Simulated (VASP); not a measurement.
MnSi:

```xyz
8
Lattice="4.5480 0.0000 0.0000 0.0000 4.5480 0.0000 0.0000 0.0000 4.5480" Properties=species:S:1:pos:R:3 pbc="T T T"
Mn    0.6276    0.6276    0.6276
Mn    1.6464    3.9204    2.9016
Mn    2.9016    1.6464    3.9204
Mn    3.9204    2.9016    1.6464
Si    3.8476    3.8476    3.8476
Si    2.9744    0.7004    1.5736
Si    1.5736    2.9744    0.7004
Si    0.7004    1.5736    2.9744
```

| Quantity | Value |
| --- | --- |
| Program | VASP 6.6.1 |
| Task | relaxation of cell and atoms |
| Functional | PBE |
| Potentials or basis | VASP PAW PBE potentials, release 64 (Mn_pv, Si) |
| Cutoff | 600 eV |
| k mesh | 8 × 8 × 8 |
| Occupations | gaussian, width 0.05 eV |
| Spin | no spin polarisation |

At the start: pressure -7.2 GPa; volume 11.76 Å³/atom.

Task: Where does the relaxation end?

Result: Over 12 steps the energy falls by 9.5 meV/atom and the volume is 11.36 Å³/atom (-3.4 %); space group P2_13 (No. 198, to 0.1 Å) before and after.

Step by step:
| step | energy change (eV) | largest force (eV/Å) | pressure (GPa) | volume (Å³) |
| --- | --- | --- | --- | --- |
| 1 | 0.0000 | 0.1973 | -7.24 | 94.07 |
| 2 | 0.0541 | 0.2453 | 11.01 | 87.02 |
| 3 | -0.0759 | 0.0242 | -0.08 | 90.92 |
| 4 | -0.0759 | 0.0235 | 0.16 | 90.86 |
| 5 | -0.0759 | 0.0124 | -0.12 | 90.99 |
| 6 | -0.0759 | 0.0147 | -0.07 | 90.95 |
| 7 | -0.0759 | 0.0129 | -0.17 | 90.98 |
| 8 | -0.0759 | 0.0145 | -0.12 | 90.96 |
| 9 | -0.0760 | 0.0033 | 0.00 | 90.93 |
| 10 | -0.0760 | 0.0021 | 0.02 | 90.94 |
| 11 | -0.0760 | 0.0018 | -0.05 | 90.94 |
| 12 | -0.0760 | 0.0017 | 0.01 | 90.90 |

Final structure:
```cif
data_structure
_symmetry_space_group_name_H-M 'P 1'
_symmetry_Int_Tables_number 1
_cell_length_a 4.4964
_cell_length_b 4.4964
_cell_length_c 4.4964
_cell_angle_alpha 90.000
_cell_angle_beta 90.000
_cell_angle_gamma 90.000
_cell_volume 90.90
loop_
_atom_site_label
_atom_site_type_symbol
_atom_site_fract_x
_atom_site_fract_y
_atom_site_fract_z
_atom_site_occupancy
Mn1 Mn 0.13730 0.13730 0.13730 1
Mn2 Mn 0.36270 0.86270 0.63730 1
Mn3 Mn 0.63730 0.36270 0.86270 1
Mn4 Mn 0.86270 0.63730 0.36270 1
Si1 Si 0.84565 0.84565 0.84565 1
Si2 Si 0.65435 0.15435 0.34565 1
Si3 Si 0.34565 0.65435 0.15435 1
Si4 Si 0.15435 0.34565 0.65435 1
```

Caveat: the run has no spin polarisation.

Time and hardware: the PBE cell relaxation behind this (8 atoms in its input) took 7.9 min (wall time) on one MPI rank of Intel Xeon 6975P-C (Granite Rapids). Command: `mpirun -np 1 vasp_std > vasp.out`. The host was shared with other jobs, which can slow a run.
